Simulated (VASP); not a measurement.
Set up this calculation in VASP 6.6.1, as the native input.

```
Task                   : single point
Functional             : PBE
Potentials or basis    : VASP PAW PBE potentials, release 64 (Ta_pv, Ir, Pt, Au)
Cutoff                 : 500 eV
k mesh                 : 4 × 4 × 2
Occupations            : gaussian, width 0.1 eV
Spin                   : no spin polarisation
Dipole correction      : no
Further INCAR settings : ALGO = Normal; EDIFF = 1e-06; NBANDS = 45
```

The structure of TaIr2PtAu3 lies in POSCAR:

```
TaIr2PtAu3
1.0
    3.9201505292      0.0000000000      0.0000000000
    0.0000000000      3.9201505292      0.0000000000
    0.0000000000      0.0000000000      8.2406768308
Ta Ir Pt Au
1 2 1 3
Direct
    0.0000000000      0.0000000000      0.9303753808
    0.5000000000      0.0000000000      0.1269118913
    0.0000000000      0.5000000000      0.1269118913
    0.5000000000      0.5000000000      0.3707514960
    0.0000000000      0.0000000000      0.3963361650
    0.5000000000      0.0000000000      0.6662449178
    0.0000000000      0.5000000000      0.6662449178
```

The cell was generated, and may not be a known phase.

These files were run (other wordings do the same):

INCAR

```
SYSTEM = TaIr2PtAu3
PREC = Accurate
ENCUT = 500
EDIFF = 1E-6
ISMEAR = 0
SIGMA = 0.1
LREAL = .FALSE.
LASPH = .TRUE.
NELM = 120
ALGO = Normal
ISIF = 2
LWAVE = .FALSE.
LCHARG = .FALSE.
GGA = PE
NBANDS = 45
GGA_COMPAT = .FALSE.
```

KPOINTS

```
Automatic mesh
0
G
  4 4 2
  0 0 0
```

Potentials or basis: VASP PAW PBE potentials, release 64 (Ta_pv, Ir, Pt, Au).

The run is started by

```sh
$ cat potpaw_PBE.64/Ta_pv/POTCAR potpaw_PBE.64/Ir/POTCAR potpaw_PBE.64/Pt/POTCAR potpaw_PBE.64/Au/POTCAR > POTCAR
$ mpirun -np 1 vasp_std > vasp.out
```

Results of the run:

```
Pressure               : -0.7 GPa
Largest force          : 0.429 eV/Å
Band gap on the k mesh : zero (bands 36 and 37 overlap by 1.63 eV)
```

Caveat: the k points lie up to 0.40 Å⁻¹ apart, too coarse for converged energies and pressures of a metal; spin-orbit coupling is left out, which moves the levels of the heavy elements.

It took 54 s on 1 thread of Intel Xeon 8481C, on a shared host, peak memory 0.26 GiB.
